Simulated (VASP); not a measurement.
# Co (P6_3/mmc) in VASP: further runs, part 2 of 2

VASP 6.6.1.

### 3 Single point, PBE, collinear spin, ferromagnetic start (volume scaled by 0.96)

Contents of INCAR:

```
ALGO = Normal
EDIFF = 1E-6
ENCUT = 520
GGA = PE
ISIF = 2
ISMEAR = -1
ISPIN = 2
LASPH = True
LCHARG = False
LMAXMIX = 4
LORBIT = 11
LREAL = False
LWAVE = False
MAGMOM = 2 2
NBANDS = 20
NELM = 150
PREC = Accurate
SIGMA = 0.08
```

Contents of KPOINTS:

```
k-points
0
Gamma
  15 15 8
```

Contents of POSCAR:

```
Co
1.0
    2.4735120621      0.0000000000      0.0000000000
   -1.2367560310      2.1421242823      0.0000000000
    0.0000000000      0.0000000000      4.0148946085
Co
2
Direct
    0.3333333333      0.6666666667      0.2500000000
    0.6666666667      0.3333333333      0.7500000000
```

Potentials or basis: VASP PAW PBE potentials, release 64 (Co).

The run is started by

```bash
> cat potpaw_PBE.64/Co/POTCAR > POTCAR
> mpirun -np 1 vasp_std > vasp.out
```

OUTCAR:

```text
EDIFF = 1E-6
   ENCUT = 520
   GGA = PE
   ISIF = 2
   ISMEAR = -1
   ISPIN = 2
   LASPH = True
   LORBIT = 11
   LREAL = False
   NELM = 150
   PREC = Accurate

 ion  position               nearest neighbor table
   1  0.333  0.667  0.250-   2 2.46   2 2.46   2 2.46   2 2.46   2 2.46   2 2.46
   2  0.667  0.333  0.750-   1 2.46   1 2.46   1 2.46   1 2.46   1 2.46   1 2.46

  LATTYP: Found a hexagonal cell.
 ALAT       =     2.4735120621
 C/A-ratio  =     1.6231554598

  Lattice vectors:

 A1 = (   2.4735120621,   0.0000000000,   0.0000000000)
 A2 = (  -1.2367560310,   2.1421242823,   0.0000000000)
 A3 = (   0.0000000000,   0.0000000000,   4.0148946085)

Analysis of symmetry for initial positions (statically):
=====================================================================
 Subroutine PRICEL returns:
 Original cell was already a primitive cell.

 Routine SETGRP: Setting up the symmetry group for a
 hexagonal supercell.

 Subroutine GETGRP returns: Found 24 space group operations
 (whereof 12 operations were pure point group operations)
[... 742 lines left out ...]

 spin component 2

 k-point     1 :       0.0000    0.0000    0.0000
  band No.  band energies     occupation
      1       1.5158      1.00000
      2       6.2497      1.00000
      3       9.4995      1.00000
      4       9.5533      1.00000
      5       9.5533      1.00000
      6       9.9246      0.99950
[... 541 lines left out ...]
     19      30.5592      0.00000
     20      40.0572      0.00000

 [... further k-points ...]
[... 5 lines left out ...]
  --------------------------------------------------------------------------------------
  -------------------------------------------------------------------------------------
  Total        0.6086632      0.6086632      0.4347202      0.0000000      0.0000000      0.0000000
  in kB       45.8410767     45.8410767     32.7406732      0.0000000      0.0000000      0.0000000
  external PRESSURE =      41.4742755 kB  Pullay stress =       0.0000000 kB

 VOLUME and BASIS-vectors are now :
 -----------------------------------------------------------------------------
  energy-cutoff  :      520.00
  volume of cell :       21.27
      direct lattice vectors                 reciprocal lattice vectors
     2.473512062  0.000000000  0.000000000     0.404283454  0.233413161  0.000000000
    -1.236756031  2.142124282  0.000000000     0.000000000  0.466826322  0.000000000
     0.000000000  0.000000000  4.014894608     0.000000000  0.000000000  0.249072541

 POSITION                                       TOTAL-FORCE (eV/Angst)
 -----------------------------------------------------------------------------------
     -0.00000      1.42808      1.00372         0.000000      0.000000      0.000000
      1.23676      0.71404      3.01117        -0.000000     -0.000000      0.000000
 -----------------------------------------------------------------------------------
    total drift:                                0.000000     -0.000000     -0.000000

  FREE ENERGIE OF THE ION-ELECTRON SYSTEM (eV)
  ---------------------------------------------------
  free  energy   TOTEN  =       -14.0857643737 eV

  energy  without entropy=      -14.0484471531  energy(sigma->0) =      -14.06710576

 total charge

# of ion       s       p       d       tot
------------------------------------------
    1        0.498   0.539   7.276   8.312
    2        0.498   0.539   7.276   8.312
--------------------------------------------------
tot          0.995   1.078  14.552  16.624

 magnetization (x)

# of ion       s       p       d       tot
------------------------------------------
    1       -0.015  -0.053   1.689   1.621
    2       -0.015  -0.053   1.689   1.621
--------------------------------------------------
tot         -0.029  -0.106   3.378   3.243
```

OSZICAR:

```text
N       E                     dE             d eps       ncg     rms          rms(c)
DAV:   1     0.853312569429E+02    0.85331E+02   -0.82462E+03 11408   0.124E+03
DAV:   2    -0.114927251307E+02   -0.96824E+02   -0.86962E+02 10924   0.217E+02
DAV:   3    -0.160705917372E+02   -0.45779E+01   -0.43785E+01 12284   0.571E+01
DAV:   4    -0.161403354808E+02   -0.69744E-01   -0.69685E-01 13172   0.620E+00
DAV:   5    -0.161422361190E+02   -0.19006E-02   -0.19005E-02 12660   0.957E-01    0.152E+01
DAV:   6    -0.144841983987E+02    0.16580E+01   -0.71267E+00 12244   0.551E+01    0.672E+00
DAV:   7    -0.141221410635E+02    0.36206E+00   -0.10841E+00 12788   0.197E+01    0.385E+00
DAV:   8    -0.141008941505E+02    0.21247E-01   -0.15865E-02 14224   0.129E+00    0.183E+00
DAV:   9    -0.140859182877E+02    0.14976E-01   -0.30952E-03 17592   0.100E+00    0.476E-01
DAV:  10    -0.140857994114E+02    0.11888E-03   -0.55835E-04 14320   0.293E-01    0.165E-01
DAV:  11    -0.140857659864E+02    0.33425E-04   -0.97701E-05 16256   0.151E-01    0.261E-02
DAV:  12    -0.140857647336E+02    0.12529E-05   -0.95085E-06 11480   0.272E-02    0.153E-02
DAV:  13    -0.140857643737E+02    0.35993E-06   -0.15693E-06  9720   0.151E-02
   1 F= -.14085764E+02 E0= -.14067106E+02  d E =-.373172E-01  mag=     3.2118
```

stdout:

```text
POSCAR found type information on POSCAR Co
 POSCAR found :  1 types and       2 ions
 scaLAPACK will be used
 LDA part: xc-table for (Slater+PW92), standard interpolation
 POSCAR, INCAR and KPOINTS ok, starting setup
 FFT: planning ... GRIDC
 FFT: planning ... GRID_SOFT
 FFT: planning ... GRID
 WAVECAR not read
 entering main loop
```

Wall time 38 s (1 thread of Intel Xeon 6975P-C (Granite Rapids), shared host); peak memory 0.19 GiB.

What came out:

| Quantity | Value |
| --- | --- |
| Free energy | -14.0858 eV |
| Pressure | 4.1 GPa |
| Net moment | 3.21 μB per cell |
| Site moments | Co +1.62 μB |
| Valence electrons inside the program's atomic spheres | Co 8.31 |

Stress tensor (GPa, compression positive):
```
4.58 0.00 0.00
0.00 4.58 0.00
0.00 0.00 3.27
```

Levels at points of the mesh, in eV from the Fermi level:
Spin up:
```tsv
k point	band 7	band 8	band 9	band 10	band 11	band 12	band 13	band 14	band 15	band 16
(0.00, 0.00, 0.00)	-2.29	-1.92	-1.92	-0.80	-0.80	-0.12	6.48	22.20	24.99	24.99
(0.00, 0.00, 0.50)	-2.68	-2.68	-1.12	-1.12	-1.12	-1.12	15.16	15.16	22.93	22.93
```
Spin down:
```
           k point  band 4  band 5  band 6  band 7  band 8  band 9  band 10  band 11
(0.00, 0.00, 0.00)   -0.98   -0.98   -0.61   -0.61   -0.18   -0.16    -0.16     1.08
(0.00, 0.00, 0.50)   -1.59   -1.04   -1.04   -1.04   -1.04    0.73     0.73     0.73
```

Caveat: the cell differs from its parent crystal (volume scaled by 0.96).

### 4 Single point, PBE, collinear spin, ferromagnetic start

This run uses another cell than the first one, of 11.08 Å³/atom, 1.087 times its volume.

Contents of INCAR:

```
SYSTEM = Co
  PREC = Accurate
  ENCUT = 520
  EDIFF = 1E-6
  ISMEAR = -1
  SIGMA = 0.08
  LREAL = .False.
  LASPH = .True.
  NELM = 150
  ALGO = Normal
  ISIF = 2
  LWAVE = .False.
  LCHARG = .False.
  ISPIN = 2
  MAGMOM = 2 2
  LORBIT = 11
  LMAXMIX = 4
  GGA = PE
  NBANDS = 20
```

Contents of KPOINTS:

```
Automatic mesh
0
Gamma
  15 15 8
  0 0 0
```

Contents of POSCAR:

```
Co
1.0
    2.5074000000      0.0000000000      0.0000000000
   -1.2537000000      2.1714720974      0.0000000000
    0.0000000000      0.0000000000      4.0699000000
Co
2
Direct
    0.3333333333      0.6666666667      0.2500000000
    0.6666666667      0.3333333333      0.7500000000
```

Potentials or basis: VASP PAW PBE potentials, release 64 (Co).

The run is started by

```bash
> cat potpaw_PBE.64/Co/POTCAR > POTCAR
> mpirun -np 1 vasp_std > vasp.out
```

OUTCAR:

```text
SYSTEM = Co
   PREC = Accurate
   ENCUT = 520
   EDIFF = 1E-6
   ISMEAR = -1
   LREAL = .False.
   LASPH = .True.
   NELM = 150
   ISIF = 2
   ISPIN = 2
   LORBIT = 11
   GGA = PE

 ion  position               nearest neighbor table
   1  0.333  0.667  0.250-   2 2.50   2 2.50   2 2.50   2 2.50   2 2.50   2 2.50
   2  0.667  0.333  0.750-   1 2.50   1 2.50   1 2.50   1 2.50   1 2.50   1 2.50

  LATTYP: Found a hexagonal cell.
 ALAT       =     2.5074000000
 C/A-ratio  =     1.6231554598

  Lattice vectors:

 A1 = (   2.5074000000,   0.0000000000,   0.0000000000)
 A2 = (  -1.2537000000,   2.1714720974,   0.0000000000)
 A3 = (   0.0000000000,   0.0000000000,   4.0699000000)

Analysis of symmetry for initial positions (statically):
=====================================================================
 Subroutine PRICEL returns:
 Original cell was already a primitive cell.

 Routine SETGRP: Setting up the symmetry group for a
 hexagonal supercell.

 Subroutine GETGRP returns: Found 24 space group operations
 (whereof 12 operations were pure point group operations)
 out of a pool of 24 trial point group operations.

The static configuration has the point symmetry D_3d.
 The point group associated with its full space group is D_6h.

Analysis of symmetry for dynamics (positions and initial velocities):
=====================================================================
 Subroutine PRICEL returns:
 Original cell was already a primitive cell.

 Routine SETGRP: Setting up the symmetry group for a
 hexagonal supercell.

 Subroutine GETGRP returns: Found 24 space group operations
 (whereof 12 operations were pure point group operations)
 out of a pool of 24 trial point group operations.

The dynamic configuration has the point symmetry D_3d.
 The point group associated with its full space group is D_6h.

Analysis of structural, dynamic, and magnetic symmetry:
=====================================================================
 Subroutine PRICEL returns:
 Original cell was already a primitive cell.
[... 145 lines left out ...]
   NGX =  9   NGY =  9   NGZ = 15

 number of electron      18.0000002 magnetization       3.2626846

 Free energy of the ion-electron system (eV)
  ---------------------------------------------------
  ext. energy  EPLUGINS =         0.00000000
  ---------------------------------------------------
  free energy    TOTEN  =       -14.08426718 eV

  energy without entropy =      -14.04637546  energy(sigma->0) =      -14.06532132

 E-fermi :   9.9615     XC(G=0): -13.2809

 val. band max:        9.9611564816   @ k =   0.4000   0.0667   0.3750
 cond. band min:       9.9626072739   @ k =   0.1333   0.1333   0.0000
 fundamental gap:      0.0014507923
 Fermi energy:         9.9614577905

 spin component 1

 k-point     1 :       0.0000    0.0000    0.0000
  band No.  band energies     occupation
      1       1.1759      1.00000
      2       4.9248      1.00000
      3       7.3591      1.00000
      4       7.3980      1.00000
      5       7.3980      1.00000
      6       7.6942      1.00000
[... 541 lines left out ...]
     19      28.9903      0.00000
     20      38.3760      0.00000

 [... further k-points ...]

 spin component 2

 k-point     1 :       0.0000    0.0000    0.0000
  band No.  band energies     occupation
      1       1.1694      1.00000
      2       5.8736      1.00000
      3       9.0011      0.99999
      4       9.0548      0.99999
      5       9.0548      0.99999
      6       9.4039      0.99906
[... 541 lines left out ...]
     19      29.3388      0.00000
     20      38.6594      0.00000

 [... further k-points ...]
[... 5 lines left out ...]
  --------------------------------------------------------------------------------------
  -------------------------------------------------------------------------------------
  Total       -0.5776829     -0.5776829     -0.6911189      0.0000000     -0.0000000      0.0000000
  in kB      -41.7675010    -41.7675010    -49.9691228      0.0000000     -0.0000000      0.0000000
  external PRESSURE =     -44.5013749 kB  Pullay stress =       0.0000000 kB

 VOLUME and BASIS-vectors are now :
 -----------------------------------------------------------------------------
  energy-cutoff  :      520.00
  volume of cell :       22.16
      direct lattice vectors                 reciprocal lattice vectors
     2.507400000  0.000000000  0.000000000     0.398819494  0.230258542  0.000000000
    -1.253700000  2.171472097  0.000000000     0.000000000  0.460517085  0.000000000
     0.000000000  0.000000000  4.069900000     0.000000000  0.000000000  0.245706283

 POSITION                                       TOTAL-FORCE (eV/Angst)
 -----------------------------------------------------------------------------------
     -0.00000      1.44765      1.01747        -0.000000     -0.000000      0.000000
      1.25370      0.72382      3.05242         0.000000      0.000000      0.000000
 -----------------------------------------------------------------------------------
    total drift:                                0.000000      0.000000     -0.000000

  FREE ENERGIE OF THE ION-ELECTRON SYSTEM (eV)
  ---------------------------------------------------
  free  energy   TOTEN  =       -14.0842671766 eV

  energy  without entropy=      -14.0463754583  energy(sigma->0) =      -14.06532132

 total charge

# of ion       s       p       d       tot
------------------------------------------
    1        0.480   0.503   7.249   8.233
    2        0.480   0.503   7.249   8.233
--------------------------------------------------
tot          0.961   1.007  14.498  16.465

 magnetization (x)

# of ion       s       p       d       tot
------------------------------------------
    1       -0.014  -0.053   1.722   1.655
    2       -0.014  -0.053   1.722   1.655
--------------------------------------------------
tot         -0.028  -0.106   3.444   3.310
```

OSZICAR:

```text
N       E                     dE             d eps       ncg     rms          rms(c)
DAV:   1     0.855689194041E+02    0.85569E+02   -0.82367E+03 11288   0.123E+03
DAV:   2    -0.116827069157E+02   -0.97252E+02   -0.87667E+02 10924   0.216E+02
DAV:   3    -0.161068734126E+02   -0.44242E+01   -0.42223E+01 12384   0.559E+01
DAV:   4    -0.161728493700E+02   -0.65976E-01   -0.65925E-01 13184   0.600E+00
DAV:   5    -0.161747977430E+02   -0.19484E-02   -0.19483E-02 12476   0.987E-01    0.146E+01
DAV:   6    -0.145492654751E+02    0.16255E+01   -0.77652E+00 12204   0.566E+01    0.719E+00
DAV:   7    -0.141173990637E+02    0.43187E+00   -0.12419E+00 12520   0.208E+01    0.377E+00
DAV:   8    -0.140992975669E+02    0.18101E-01   -0.16625E-02 14028   0.123E+00    0.170E+00
DAV:   9    -0.140846273198E+02    0.14670E-01   -0.32890E-03 17140   0.101E+00    0.469E-01
DAV:  10    -0.140843608181E+02    0.26650E-03   -0.56801E-04 14064   0.293E-01    0.159E-01
DAV:  11    -0.140842689370E+02    0.91881E-04   -0.10428E-04 16040   0.149E-01    0.289E-02
DAV:  12    -0.140842675560E+02    0.13810E-05   -0.90048E-06 11604   0.279E-02    0.162E-02
DAV:  13    -0.140842671766E+02    0.37940E-06   -0.15212E-06  9824   0.147E-02
   1 F= -.14084267E+02 E0= -.14065321E+02  d E =-.378917E-01  mag=     3.2630
```

It took 42 s on 1 thread of Intel Xeon 6975P-C (Granite Rapids), shared host; peak memory 0.2 GiB.

Results:

- Free energy: -14.0843 eV
- Pressure: -4.5 GPa
- Net moment: 3.26 μB per cell
- Site moments: Co +1.66 μB
- Valence electrons inside the program's atomic spheres: Co 8.23

### 5 Single point, PBE (volume scaled by 0.66)

Contents of INCAR:

```
SYSTEM = Co
ALGO = Normal ; EDIFF = 1E-6
ENCUT = 520 ; GGA = PE
ISIF = 2 ; ISMEAR = -1
LASPH = .TRUE. ; LCHARG = .TRUE.
LELF = .TRUE. ; LREAL = .FALSE.
LVHAR = .TRUE. ; LWAVE = .FALSE.
NBANDS = 16 ; NELM = 80
PREC = Accurate ; SIGMA = 0.08
```

Contents of KPOINTS:

```
k-points
0
G
  15 15 8
  0 0 0
```

Contents of POSCAR:

```
Co
1.0
    2.1830897977      0.0000000000      0.0000000000
   -1.0915448988      1.8906112235      0.0000000000
    0.0000000000      0.0000000000      3.5434941244
Co
2
Direct
    0.3333333333      0.6666666667      0.2500000000
    0.6666666667      0.3333333333      0.7500000000
```

The run is started by

```bash
> cat potpaw_PBE.64/Co/POTCAR > POTCAR
> mpirun -np 1 vasp_std > vasp.out
```

Wall time 15 s (1 thread of Intel Xeon 6975P-C, shared host); peak memory 0.14 GiB.

It converged, with:

* Free energy: -11.0828 eV
* Pressure: 193.4 GPa
* Band gap on the k mesh: zero (band 9 reaches 18.11 eV, above the bottom of band 10 at 15.53 eV)

Stress tensor (GPa, compression positive):
```
194.41   0.00   0.00
  0.00 194.41   0.00
  0.00   0.00 191.47
```

Levels at points of the mesh, in eV from the Fermi level:
```
           k point  band 7  band 8  band 9  band 10  band 11  band 12
(0.00, 0.00, 0.00)   -2.58   -1.88   -1.88    -0.43     0.15     0.15
(0.00, 0.00, 0.50)   -3.30   -3.30   -0.40    -0.40    -0.40    -0.40
```

Caveat: the cell differs from its parent crystal (volume scaled by 0.66); the run has no spin polarisation. Spin polarisation is off, so any magnetic state and its effect on volume and gap are missing.

### 6 The runs side by side

```csv
spin,cell,gap on the mesh (eV),pressure (GPa),moment (μB)
"collinear, ferromagnetic start","a = 2.439, b = 2.439, c = 3.958 Å, angles 90.0, 90.0, 120.0°, 2 atoms",none,14.9,3.14
"collinear, ferromagnetic start","a = 2.474, b = 2.474, c = 4.015 Å, angles 90.0, 90.0, 120.0°, 2 atoms",none,4.1,3.21
"collinear, ferromagnetic start","a = 2.507, b = 2.507, c = 4.070 Å, angles 90.0, 90.0, 120.0°, 2 atoms",none,-4.5,3.26
off,"a = 2.183, b = 2.183, c = 3.543 Å, angles 90.0, 90.0, 120.0°, 2 atoms",none,193.4,-
```

Alike in all rows: task single point; level PBE; potentials or basis VASP PAW PBE potentials, release 64 (Co); k mesh 15 × 15 × 8; cutoff (eV) 520; smearing fermi-dirac 0.08 eV.

Absolute energies hang on the potentials; compare differences alone.
